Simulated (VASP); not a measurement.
Wanted: the native input for a VASP 6.6.1 run.

```yaml
Task: single point
Functional: r2SCAN
Potentials_or_basis: VASP PAW PBE potentials, release 64 (Co)
Cutoff: 520 eV
k_mesh: 12 × 12 × 9
Occupations: fermi-dirac, width 0.05 eV
Spin: collinear spin, antiferromagnetic start
Starting_moments: "[1.7, -1.7] μB"
Dipole_correction: no
Further_INCAR_settings: ALGO = Normal; EDIFF = 1e-06; NBANDS = 20
```

Crystal: Co.

```
Co
1.0
     2.36780    0.00000    0.00000
     0.00000    2.36780    0.00000
     0.00000    0.00000    3.94942
Co
2
Direct
  0.00000 0.00000 0.00000
  0.50000 0.50000 0.50000
```

One way to write it, as run:

POSCAR

```
Co
1.0
    2.3678033498      0.0000000000      0.0000000000
    0.0000000000      2.3678033498      0.0000000000
    0.0000000000      0.0000000000      3.9494246259
Co
2
Direct
    0.0000000000      0.0000000000      0.0000000000
    0.5000000000      0.5000000000      0.5000000000
```

INCAR.step1

```
  ALGO = Normal
  EDIFF = 1E-4
  ENCUT = 520
  GGA = PE
  ISMEAR = -1
  ISPIN = 2
  LASPH = True
  LCHARG = False
  LMAXMIX = 4
  LREAL = False
  LWAVE = True
  MAGMOM = 1.7 -1.7
  NBANDS = 20
  NELM = 150
  PREC = Accurate
  SIGMA = 0.05
```

INCAR.step2

```
  ALGO = Normal
  EDIFF = 1E-6
  ENCUT = 520
  ISIF = 2
  ISMEAR = -1
  ISPIN = 2
  ISTART = 1
  LASPH = True
  LCHARG = False
  LMAXMIX = 4
  LMIXTAU = True
  LORBIT = 11
  LREAL = False
  LWAVE = False
  MAGMOM = 1.7 -1.7
  METAGGA = R2SCAN
  NBANDS = 20
  NELM = 150
  PREC = Accurate
  SIGMA = 0.05
```

KPOINTS

```
k-points
0
Gamma
  12 12 9
```

Potentials or basis: VASP PAW PBE potentials, release 64 (Co).

Command:

```sh
$ cat potpaw_PBE.64/Co/POTCAR > POTCAR
$ cp INCAR.step1 INCAR
$ mpirun -np 1 vasp_std > vasp.out
$ cp INCAR.step2 INCAR
$ mpirun -np 1 vasp_std > vasp.out
```

Results of the run:

```
Pressure                                              : -0.1 GPa
Band gap on the k mesh                                : zero (filled and empty bands overlap)
Net moment                                            : 0.00 μB per cell
Site moments                                          : Co +1.88, -1.88 μB
Valence electrons inside the program's atomic spheres : Co 8.27
```

Caveat: the antiferromagnetic order is the one typed at the start, and another may lie lower; the PAW data sets were made with another functional, which shifts forces and pressure a little.

Run time: 14 min on 1 thread of Intel Xeon 8259CL (shared host), peak memory 0.18 GiB.
